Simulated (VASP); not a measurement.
# InP (F-43m) in VASP: further runs

Runs on InP. Level: PBE. Tasks: single point, relaxation of cell and atoms.

Everything below comes from runs of VASP 6.6.1. Logs are shortened: lines on timing, memory, paths and dates and some standing lists are left out, and cuts for length are marked.

## (1) The cell of the first run

It takes space group F-43m (No. 216, cubic). Conventional cell: a = 5.960 Å, b = 5.960 Å, c = 5.960 Å, α = 90.00°, β = 90.00°, γ = 90.00°. Within 3.4 Å of In (site symmetry -43m) lie 4 P at 2.58 Å. P (site symmetry -43m) has 4 In at 2.58 Å within 3.4 Å.

## (2) Single point, PBE

INCAR

```
SYSTEM = InP
PREC = Accurate
ENCUT = 500
EDIFF = 1E-6
ISMEAR = 0
SIGMA = 0.02
LREAL = .FALSE.
LASPH = .TRUE.
NELM = 120
ALGO = Normal
ISIF = 2
LWAVE = .FALSE.
LCHARG = .FALSE.
GGA = PE
NBANDS = 16
GGA_COMPAT = .FALSE.
```

KPOINTS

```
regular mesh
0
G
  10 10 10
  0 0 0
```

POSCAR

```
InP
1.0
    0.0000000000      2.9799784699      2.9799784699
    2.9799784699      0.0000000000      2.9799784699
    2.9799784699      2.9799784699      0.0000000000
In P
1 1
Direct
    0.0000000000      0.0000000000      0.0000000000
    0.2500000000      0.2500000000      0.2500000000
```

Potentials or basis: VASP PAW PBE potentials, release 64 (In_d, P).

Started as:

```console
$ cat potpaw_PBE.64/In_d/POTCAR potpaw_PBE.64/P/POTCAR > POTCAR
$ mpirun -np 1 vasp_std > vasp.out
```

OUTCAR:

```text
SYSTEM = InP
   PREC = Accurate
   ENCUT = 500
   EDIFF = 1E-6
   ISMEAR = 0
   LREAL = .FALSE.
   LASPH = .TRUE.
   NELM = 120
   ISIF = 2
   GGA = PE

 ion  position               nearest neighbor table
   1  0.000  0.000  0.000-   2 2.58   2 2.58   2 2.58   2 2.58
   2  0.250  0.250  0.250-   1 2.58   1 2.58   1 2.58   1 2.58

  LATTYP: Found a face centered cubic cell.
 ALAT       =     5.9599569398

  Lattice vectors:

 A1 = (   0.0000000000,   2.9799784699,   2.9799784699)
 A2 = (   2.9799784699,   0.0000000000,   2.9799784699)
 A3 = (   2.9799784699,   2.9799784699,   0.0000000000)

Analysis of symmetry for initial positions (statically):
=====================================================================
 Subroutine PRICEL returns:
 Original cell was already a primitive cell.

 Routine SETGRP: Setting up the symmetry group for a
 face centered cubic supercell.

 Subroutine GETGRP returns: Found 24 space group operations
 (whereof 24 operations were pure point group operations)
 out of a pool of 48 trial point group operations.

The static configuration has the point symmetry T_d .

Analysis of symmetry for dynamics (positions and initial velocities):
=====================================================================
 Subroutine PRICEL returns:
 Original cell was already a primitive cell.

 Routine SETGRP: Setting up the symmetry group for a
 face centered cubic supercell.

 Subroutine GETGRP returns: Found 24 space group operations
 (whereof 24 operations were pure point group operations)
 out of a pool of 48 trial point group operations.

The dynamic configuration has the point symmetry T_d .

 Subroutine INISYM returns: Found 24 space group operations
 (whereof 24 operations are pure point group operations),
 and found     1 'primitive' translations

----------------------------------------------------------------------------------------

                                     Primitive cell

  volume of cell :      52.9260

  direct lattice vectors                    reciprocal lattice vectors
     0.000000000  2.979978470  2.979978470    -0.167786447  0.167786447  0.167786447
     2.979978470  0.000000000  2.979978470     0.167786447 -0.167786447  0.167786447
     2.979978470  2.979978470  0.000000000     0.167786447  0.167786447 -0.167786447

  length of vectors
     4.214325968  4.214325968  4.214325968     0.290614651  0.290614651  0.290614651

  position of ions in fractional coordinates (direct lattice)
     0.000000000  0.000000000  0.000000000
     0.250000000  0.250000000  0.250000000

  ion indices of the primitive-cell ions
   primitive index   ion index
                 1           1
                 2           2

----------------------------------------------------------------------------------------

 KPOINTS: regular mesh

Automatic generation of k-mesh.
 Grid dimensions read from file:
 generate k-points for:   10   10   10

 Generating k-lattice:

  Cartesian coordinates                     Fractional coordinates (reciprocal lattice)
    -0.016778645  0.016778645  0.016778645     0.100000000  0.000000000  0.000000000
     0.016778645 -0.016778645  0.016778645     0.000000000  0.100000000  0.000000000
     0.016778645  0.016778645 -0.016778645     0.000000000  0.000000000  0.100000000

  Length of vectors
     0.029061465  0.029061465  0.029061465

  Shift w.r.t. Gamma in fractional coordinates (k-lattice)
     0.000000000  0.000000000  0.000000000

 Subroutine IBZKPT returns following result:
 ===========================================

 Found     47 irreducible k-points:

 Following reciprocal coordinates:
            Coordinates               Weight
  0.000000  0.000000  0.000000      1.000000
  0.100000  0.000000  0.000000      8.000000
  0.200000  0.000000  0.000000      8.000000
  0.300000  0.000000  0.000000      8.000000
  0.400000  0.000000  0.000000      8.000000
  0.500000  0.000000  0.000000      4.000000
[... 16 lines left out ...]
  0.300000  0.300000  0.000000      6.000000
  0.400000  0.300000  0.000000     24.000000
 [... further k-points ...]
   k-points           NKPTS =     47   k-points in BZ     NKDIM =     47   number of bands    NBANDS=     16
   number of dos      NEDOS =    301   number of ions     NIONS =      2
   total plane-waves  NPLWV =  32768
   dimension x,y,z NGX =    32 NGY =   32 NGZ =   32
   dimension x,y,z NGXF=    64 NGYF=   64 NGZF=   64
   ions per type =               1   1
   NGX,Y,Z   is equivalent  to a cutoff of  12.62, 12.62, 12.62 a.u.
   NGXF,Y,Z  is equivalent  to a cutoff of  25.25, 25.25, 25.25 a.u.
 SYSTEM =  InP
   PREC   = accura    normal or accurate (medium, high low for compatibility)
   ISTART =      0    job   : 0-new  1-cont  2-samecut
   ICHARG =      2    charge: 1-file 2-atom 10-const
   ISPIN  =      1    spin polarized calculation?
   LNONCOLLINEAR =      F non collinear calculations
   LSORBIT =      F    spin-orbit coupling
   LASPH  =      T    aspherical Exc in radial PAW
   ENCUT  =  500.0 eV  36.75 Ry    6.06 a.u.   7.68  7.68  7.68*2*pi/ulx,y,z
   NELM   =    120;   NELMIN=  2; NELMDL= -5     # of ELM steps
   EDIFF  = 0.1E-05   stopping-criterion for ELM
   LREAL  =      F    real-space projection
   EDIFFG = 0.1E-04   stopping-criterion for IOM
   NSW    =      0    number of steps for IOM
   IBRION =     -1    ionic relax: 0-MD 1-quasi-New 2-CG
   NFREE  =      0    steps in history (QN), initial steepest desc. (CG)
   ISIF   =      2    stress and relaxation
   ISYM   =      2    0-nonsym 1-usesym 2-fastsym
   POTIM  = 0.5000    time-step for ionic-motion
   TEBEG  =    0.0;   TEEND  =   0.0 temperature during run
   PSTRESS=    0.0 pullay stress
   NELECT =      18.0000    total number of electrons
   NUPDOWN=      -1.0000    fix difference up-down
   EMIN   =  10.00;   EMAX   =-10.00  energy-range for DOS
   EFERMI =   0.00;   METHOD = LEGACY
   ISMEAR =     0;   SIGMA  =   0.02  broadening in eV -4-tet -1-fermi 0-gaus
   EFERMI_NEDOS =   21; number of points for ismear=-14 and -15
   IALGO  =     38    algorithm
   IMIX   =      4    mixing-type and parameters
     AMIX     =   0.40;   BMIX     =  1.00
     AMIX_MAG =   1.60;   BMIX_MAG =  1.00
  volume/ion in A,a.u.               =      26.46       178.58
  Fermi-wavevector in a.u.,A,eV,Ry     =   1.142727  2.159441 17.766832  1.305825
  Thomas-Fermi vector in A             =   2.279424
   LORBIT       =      0    0 simple, 1 ext, 2 COOP (PROOUT), +10 PAW based schemes
   GGA     = PE    functional components
   LHFCALC =     F    Hartree Fock is set to
   AEXX    =    0.0000 exact exchange contribution
   IVDW    =     0    specifies the selected vdW correction
   LEPSILON=     F    determine dielectric tensor
   LRPA    =     F    only Hartree local field effects (RPA)
 non-spin polarized calculation
 Gauss-broadening in eV      SIGMA  =   0.02
  energy-cutoff  :      500.00
  volume of cell :       52.93
 maximum number of plane-waves:      1363
   NGX = 15   NGY = 15   NGZ = 15

 number of electron      18.0000005 magnetization

 Free energy of the ion-electron system (eV)
  ---------------------------------------------------
  ext. energy  EPLUGINS =         0.00000000
  ---------------------------------------------------
  free energy    TOTEN  =        -8.40804462 eV

  energy without entropy =       -8.40804462  energy(sigma->0) =       -8.40804462

 E-fermi :   4.8019     XC(G=0):  -9.0626

 val. band max:        4.6535333231   @ k =   0.0000   0.0000   0.0000
 cond. band min:       5.0915819607   @ k =   0.0000   0.0000   0.0000
 fundamental gap:      0.4380486376
 Fermi energy:         4.8018915460

 k-point     1 :       0.0000    0.0000    0.0000
  band No.  band energies     occupation
      1      -9.4405      2.00000
      2      -9.4405      2.00000
      3      -9.4405      2.00000
      4      -9.3120      2.00000
      5      -9.3120      2.00000
      6      -6.5316      2.00000
[... 8 lines left out ...]
     15      14.0224      0.00000
     16      14.0224      0.00000

 k-point     2 :       0.1000    0.0000    0.0000
  band No.  band energies     occupation
      1      -9.4503      2.00000
      2      -9.4363      2.00000
      3      -9.4363      2.00000
      4      -9.3119      2.00000
      5      -9.3119      2.00000
      6      -6.4257      2.00000
[... 8 lines left out ...]
     15      13.5593      0.00000
     16      13.5593      0.00000

 k-point     3 :       0.2000    0.0000    0.0000
  band No.  band energies     occupation
      1      -9.4755      2.00000
      2      -9.4263      2.00000
      3      -9.4263      2.00000
      4      -9.3110      2.00000
      5      -9.3110      2.00000
      6      -6.1219      2.00000
[... 8 lines left out ...]
     15      13.1572      0.00000
     16      13.9022      0.00000

 k-point     4 :       0.3000    0.0000    0.0000
  band No.  band energies     occupation
      1      -9.5054      2.00000
      2      -9.4160      2.00000
      3      -9.4160      2.00000
      4      -9.3077      2.00000
      5      -9.3077      2.00000
      6      -5.6699      2.00000
[... 8 lines left out ...]
     15      13.4261      0.00000
     16      13.5014      0.00000
[... 324 lines left out ...]
 k-point    22 :      -0.2000    0.2000    0.0000
  band No.  band energies     occupation
      1      -9.5145      2.00000
      2      -9.4092      2.00000
      3      -9.4076      2.00000
      4      -9.3157      2.00000
      5      -9.3047      2.00000
      6      -5.5158      2.00000
[... 8 lines left out ...]
     15      14.7248      0.00000
     16      15.7328      0.00000

 k-point    23 :       0.3000    0.3000    0.0000
  band No.  band energies     occupation
      1      -9.5481      2.00000
      2      -9.3839      2.00000
      3      -9.3839      2.00000
      4      -9.3374      2.00000
      5      -9.2927      2.00000
      6      -5.3788      2.00000
[... 8 lines left out ...]
     15      14.7804      0.00000
     16      17.2388      0.00000

 k-point    24 :       0.4000    0.3000    0.0000
  band No.  band energies     occupation
      1      -9.5647      2.00000
      2      -9.3762      2.00000
      3      -9.3734      2.00000
      4      -9.3402      2.00000
      5      -9.2896      2.00000
      6      -4.9989      2.00000
[... 8 lines left out ...]
     15      15.1832      0.00000
     16      17.0886      0.00000

 [... further k-points ...]
[... 5 lines left out ...]
  --------------------------------------------------------------------------------------
  -------------------------------------------------------------------------------------
  Total       -0.0206716     -0.0206716     -0.0206716      0.0000000      0.0000000     -0.0000000
  in kB       -0.6257700     -0.6257700     -0.6257700      0.0000000      0.0000000     -0.0000000
  external PRESSURE =      -0.6257700 kB  Pullay stress =       0.0000000 kB

 VOLUME and BASIS-vectors are now :
 -----------------------------------------------------------------------------
  energy-cutoff  :      500.00
  volume of cell :       52.93
      direct lattice vectors                 reciprocal lattice vectors
     0.000000000  2.979978470  2.979978470    -0.167786447  0.167786447  0.167786447
     2.979978470  0.000000000  2.979978470     0.167786447 -0.167786447  0.167786447
     2.979978470  2.979978470  0.000000000     0.167786447  0.167786447 -0.167786447

 POSITION                                       TOTAL-FORCE (eV/Angst)
 -----------------------------------------------------------------------------------
      0.00000      0.00000      0.00000        -0.000000     -0.000000     -0.000000
      1.48999      1.48999      1.48999         0.000000      0.000000      0.000000
 -----------------------------------------------------------------------------------
    total drift:                               -0.000000     -0.000000     -0.000000

  FREE ENERGIE OF THE ION-ELECTRON SYSTEM (eV)
  ---------------------------------------------------
  free  energy   TOTEN  =        -8.4080446188 eV

  energy  without entropy=       -8.4080446188  energy(sigma->0) =       -8.40804462
```

It took 23 s on 1 thread of Intel Xeon 8481C, shared host; peak memory 0.19 GiB.

What came out:

* Free energy: -8.4080 eV
* Pressure: -0.1 GPa
* Band gap on the k mesh: 0.44 eV

Levels at points of the mesh, in eV from the valence-band top:
| k point | band 5 | band 6 | band 7 | band 8 | band 9 | band 10 | band 11 | band 12 | band 13 | band 14 |
| --- | --- | --- | --- | --- | --- | --- | --- | --- | --- | --- |
| (0.00, 0.00, 0.00) | -13.97 | -11.19 | 0.00 | 0.00 | 0.00 | 0.44 | 4.09 | 4.09 | 4.09 | 8.35 |
| (0.50, 0.00, 0.00) | -13.95 | -9.62 | -5.47 | -0.90 | -0.90 | 1.38 | 4.80 | 4.80 | 6.99 | 9.26 |
| (0.50, 0.50, 0.00) | -13.94 | -9.02 | -5.54 | -2.16 | -2.16 | 1.85 | 2.26 | 8.91 | 9.26 | 9.26 |

Caveat: semilocal functionals underestimate gaps, and a narrow one can read as zero; spin-orbit coupling is left out, which moves the levels of the heavy elements.

## (3) Single point, PBE

INCAR

```
PREC = Accurate
ENCUT = 500
EDIFF = 1E-6
ISMEAR = 0
SIGMA = 0.02
LREAL = F
LASPH = T
NELM = 120
ALGO = Normal
ISIF = 2
LWAVE = F
LCHARG = F
GGA = PE
NBANDS = 16
GGA_COMPAT = F
```

KPOINTS

```
regular mesh
0
Gamma
  8 8 8
```

POSCAR is that of step 2.

Potentials or basis: VASP PAW PBE potentials, release 64 (In_d, P).

Started as:

```console
$ cat potpaw_PBE.64/In_d/POTCAR potpaw_PBE.64/P/POTCAR > POTCAR
$ mpirun -np 1 vasp_std > vasp.out
```

It took 14 s on 1 thread of Intel Xeon (Emerald Rapids), shared host; peak memory 0.18 GiB.

Results (log left out):

```yaml
Free_energy: -8.4062 eV
Pressure: -0.1 GPa
Band_gap_on_the_k_mesh: 0.44 eV
```

Levels at points of the mesh, in eV from the valence-band top:
```
           k point  band 7  band 8  band 9  band 10  band 11  band 12
(0.00, 0.00, 0.00)    0.00    0.00    0.00     0.44     4.09     4.09
(0.50, 0.00, 0.00)   -5.47   -0.90   -0.90     1.38     4.80     4.80
(0.50, 0.50, 0.00)   -5.54   -2.16   -2.16     1.85     2.26     8.91
```

Caveat: semilocal functionals underestimate gaps, and a narrow one can read as zero; spin-orbit coupling is left out, which moves the levels of the heavy elements.

## (4) Relaxation of cell and atoms, PBE

INCAR

```
SYSTEM = InP
ALGO = Normal
EDIFF = 1E-7
EDIFFG = -0.002
ENCUT = 500
GGA = PE
GGA_COMPAT = .FALSE.
IBRION = 2
ISIF = 3
ISMEAR = 0
LASPH = .TRUE.
LCHARG = .FALSE.
LREAL = .FALSE.
LWAVE = .FALSE.
NELM = 120
NELMIN = 4
NSW = 100
PREC = Accurate
SIGMA = 0.02
```

KPOINTS

```
k-points
0
G
  10 10 10
  0 0 0
```

POSCAR is that of step 3.

Potentials or basis: VASP PAW PBE potentials, release 64 (In_d, P).

Started as:

```console
$ cat potpaw_PBE.64/In_d/POTCAR potpaw_PBE.64/P/POTCAR > POTCAR
$ mpirun -np 1 vasp_std > vasp.out
```

OUTCAR:

```text
SYSTEM = InP
   EDIFF = 1E-7
   EDIFFG = -0.002
   ENCUT = 500
   GGA = PE
   IBRION = 2
   ISIF = 3
   ISMEAR = 0
   LASPH = .TRUE.
   LREAL = .FALSE.
   NELM = 120
   NELMIN = 4
   NSW = 100
   PREC = Accurate

 ion  position               nearest neighbor table
   1  0.000  0.000  0.000-   2 2.58   2 2.58   2 2.58   2 2.58
   2  0.250  0.250  0.250-   1 2.58   1 2.58   1 2.58   1 2.58

  LATTYP: Found a face centered cubic cell.
 ALAT       =     5.9599569398

  Lattice vectors:

 A1 = (   0.0000000000,   2.9799784699,   2.9799784699)
 A2 = (   2.9799784699,   0.0000000000,   2.9799784699)
 A3 = (   2.9799784699,   2.9799784699,   0.0000000000)

Analysis of symmetry for initial positions (statically):
=====================================================================
 Subroutine PRICEL returns:
 Original cell was already a primitive cell.

 Routine SETGRP: Setting up the symmetry group for a
 face centered cubic supercell.

 Subroutine GETGRP returns: Found 24 space group operations
 (whereof 24 operations were pure point group operations)
 out of a pool of 48 trial point group operations.

The static configuration has the point symmetry T_d .

Analysis of symmetry for dynamics (positions and initial velocities):
[... 170 lines left out ...]
  external PRESSURE =      -0.5436548 kB  Pullay stress =       0.0000000 kB
[... 59 lines left out ...]
--------------------------------------- Ionic step        3  -------------------------------------------

 number of electron      18.0000005 magnetization

 Free energy of the ion-electron system (eV)
  ---------------------------------------------------
  ext. energy  EPLUGINS =         0.00000000
  ---------------------------------------------------
  free energy    TOTEN  =        -8.40805562 eV

  energy without entropy =       -8.40805562  energy(sigma->0) =       -8.40805562

 E-fermi :   4.7647     XC(G=0):  -9.0666

 val. band max:        4.6647959050   @ k =   0.0000   0.0000   0.0000
 cond. band min:       5.1084856473   @ k =   0.0000   0.0000   0.0000
 fundamental gap:      0.4436897423
 Fermi energy:         4.7646570692

 k-point     1 :       0.0000    0.0000    0.0000
  band No.  band energies     occupation
      1      -9.4312      2.00000
      2      -9.4312      2.00000
      3      -9.4312      2.00000
      4      -9.3022      2.00000
      5      -9.3022      2.00000
      6      -6.5270      2.00000
      7       4.6648      2.00000
      8       4.6648      2.00000
      9       4.6648      2.00000
     10       5.1085      0.00000
     11       8.7545      0.00000
     12       8.7545      0.00000
     13       8.7545      0.00000
[... 354 lines left out ...]
  band No.  band energies     occupation
      1      -9.5559      2.00000
      2      -9.3667      2.00000
      3      -9.3639      2.00000
      4      -9.3306      2.00000
      5      -9.2798      2.00000
      6      -4.9914      2.00000
      7       0.0513      2.00000
      8       2.6319      2.00000
      9       2.8801      2.00000
     10       6.9628      0.00000
     11       7.6501      0.00000
     12      11.3747      0.00000
     13      12.0114      0.00000

 [... further k-points ...]
[... 5 lines left out ...]
  --------------------------------------------------------------------------------------
  -------------------------------------------------------------------------------------
  Total        0.0009060      0.0009060      0.0009060      0.0000000      0.0000000      0.0000000
  in kB        0.0274547      0.0274547      0.0274547      0.0000000      0.0000000      0.0000000
  external PRESSURE =       0.0274547 kB  Pullay stress =       0.0000000 kB
[... 17 lines left out ...]
  FREE ENERGIE OF THE ION-ELECTRON SYSTEM (eV)
  ---------------------------------------------------
  free  energy   TOTEN  =        -8.4080556217 eV

  energy  without entropy=       -8.4080556217  energy(sigma->0) =       -8.40805562

 reached required accuracy - stopping structural energy minimisation
```

CONTCAR:

```text
InP
   1.00000000000000
     0.0000000000000000    2.9789522144580465    2.9789522144580465
     2.9789522144580465    0.0000000000000000    2.9789522144580465
     2.9789522144580465    2.9789522144580465   -0.0000000000000000
  In              P
     1     1
Direct
     0.0000000000000000    0.0000000000000000    0.0000000000000000
     0.2500000000000000    0.2500000000000000    0.2500000000000000

  0.00000000E+00  0.00000000E+00  0.00000000E+00
  0.00000000E+00  0.00000000E+00  0.00000000E+00
```

Run time: 41 s. Hardware: 1 thread of Intel Xeon 8481C, shared host; peak memory 0.2 GiB.

What came out:

```
Free energy                           : -8.4081 eV
Relaxed volume                        : 26.44 Å³/atom
Relaxed cell                          : a = 4.213 Å, b = 4.213 Å, c = 4.213 Å, α = 60.00°, β = 60.00°, γ = 60.00°
Space group after relaxing (to 0.1 Å) : F-43m (No. 216)
Energy gained by relaxing             : 0.0 meV/atom
Ionic steps                           : 3
Pressure after relaxing               : 0.0 GPa
Band gap on the k mesh                : 0.44 eV
```

Final structure:
```
In P
1.0
     0.00000    2.97895    2.97895
     2.97895    0.00000    2.97895
     2.97895    2.97895    0.00000
In P
1 1
Direct
  0.00000 0.00000 0.00000
  0.25000 0.25000 0.25000
```

Caveat: semilocal functionals underestimate gaps, and a narrow one can read as zero; spin-orbit coupling is left out, which moves the levels of the heavy elements.

## (5) The runs side by side

```csv
task,cell,k mesh,gap on the mesh (eV),pressure (GPa)
single point,as given,10 × 10 × 10,0.44,-0.1
single point,as given,8 × 8 × 8,0.44,-0.1
relaxation of cell and atoms,relaxed,10 × 10 × 10,0.44,0.0
```

Alike in all rows: level PBE; potentials or basis VASP PAW PBE potentials, release 64 (In_d, P); no spin polarisation; cutoff (eV) 500; smearing gaussian 0.02 eV.

Caveats: semilocal functionals underestimate gaps, and a narrow one can read as zero; spin-orbit coupling is left out, which moves the levels of the heavy elements.

Total energies depend on the potentials used, so only differences within one code and one set of settings carry meaning.
